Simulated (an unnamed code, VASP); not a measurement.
One calculation of HfNb3F, two programs

File INCAR:

```
SYSTEM = HfNb3F
PREC     = Accurate       ! precision mode
ENCUT    = 600            ! plane-wave cutoff, eV
EDIFF    = 1E-7           ! SCF threshold, eV
ISMEAR   = 0              ! smearing method
SIGMA    = 0.1            ! smearing width, eV
LREAL    = .False.        ! projectors in reciprocal space
LASPH    = .True.         ! aspherical terms in the spheres
NELM     = 120            ! most SCF steps
ALGO     = Normal         ! electronic algorithm
ISIF     = 3              ! what is computed and relaxed
LWAVE    = .False.        ! write WAVECAR
LCHARG   = .False.        ! write CHGCAR
GGA      = PE             ! functional
IBRION   = 2              ! ionic algorithm
NSW      = 100            ! ionic steps
EDIFFG   = -0.01          ! ionic threshold
GGA_COMPAT= .False.      
NELMIN   = 4
```

KPOINTS

```
Automatic mesh
0
Gamma
  6 6 8
  0 0 0
```

Contents of POSCAR:

```
HfNb3F
1.0
    6.5406391757      0.0000000000      0.0000000000
   -3.2703195878      5.6643596831      0.0000000000
    0.0000000000      0.0000000000      4.6573514248
Hf Nb F
1 3 1
Direct
    0.3333333333      0.6666666667      0.0000000000
    0.4683879786      0.5316120214      0.5000000000
    0.4683879786      0.9367759572      0.5000000000
    0.0632240428      0.5316120214      0.5000000000
    0.6666666667      0.3333333333      0.5000000000
```

Input for the unnamed code:

```yaml
crystal:
  lattice:
    - [6.5406391757, 0.0, 0.0]
    - [-3.2703195878, 5.6643596831, 0.0]
    - [0.0, 0.0, 4.6573514248]
  atoms:
    - { symbol: Hf, position: [0.3333333333, 0.6666666667, 0.0] }
    - { symbol: Nb, position: [0.4683879786, 0.5316120214, 0.5] }
    - { symbol: Nb, position: [0.4683879786, 0.9367759572, 0.5] }
    - { symbol: Nb, position: [0.0632240428, 0.5316120214, 0.5] }
    - { symbol: F, position: [0.6666666667, 0.3333333333, 0.5] }
basis:
  ecutwfc: 420
kpoints:
  mp_grid: { grid: [6, 6, 8] }
hamiltonian:
  xc: pbe
scf:
  occupations: { method: gaussian, width: 0.1 }
output:
  forces: true
  stress: true
  eigenvalues: true
relax:
  adjacent_minimum: "off"
  f_tol: 0.01
  max_steps: 80
  cell: { stress_tol: 0.05 }
```

Alike in both runs: task relaxation of cell and atoms; functional PBE; k mesh 6 × 6 × 8; occupations gaussian, width 0.1 eV; no spin polarisation.

|  | VASP | unnamed code |
| --- | --- | --- |
| version | VASP 6.6.1 | unnamed code |
| potentials or method | VASP PAW PBE potentials, release 64 (Hf_pv, Nb_sv, F) | scalar-relativistic, plane waves, PAW |
| plane-wave cutoff (eV) | 600 | 420 |
| valence electrons in the cell | 56 | 72 |

```csv
,VASP,unnamed code,unnamed code less VASP
"gap on the k mesh at the Fermi level, each at its own relaxed structure (eV)",none,none,-
relaxed volume (Å³/atom),34.51,34.62,+0.104
relaxed length of the cell vector where the two differ most in proportion (Å),4.638,4.644,+0.0061
```

A gap of «none» marks a metal or a gap that the smearing closes. VASP's potentials hold 56 valence electrons a cell and the unnamed code's 72, so a difference there can come from the potentials and not from the codes.

Neither program's run includes spin-orbit coupling.

Run times:

- unnamed code: 106 s of wall time on 1 thread of an Intel Xeon Platinum 8259CL (Skylake/Cascade Lake), started by `dft run input.yaml --threads 1 --pin off --max-ram 2560MiB --backend cpu --events-out ev --progress --plain --runs-dir out`.

Each time is that of a single run on a host shared with other jobs, which can slow it. The unnamed code's time covers its whole relaxation, of 5 steps. The unnamed code was a development build. These times show the scale of the cost.
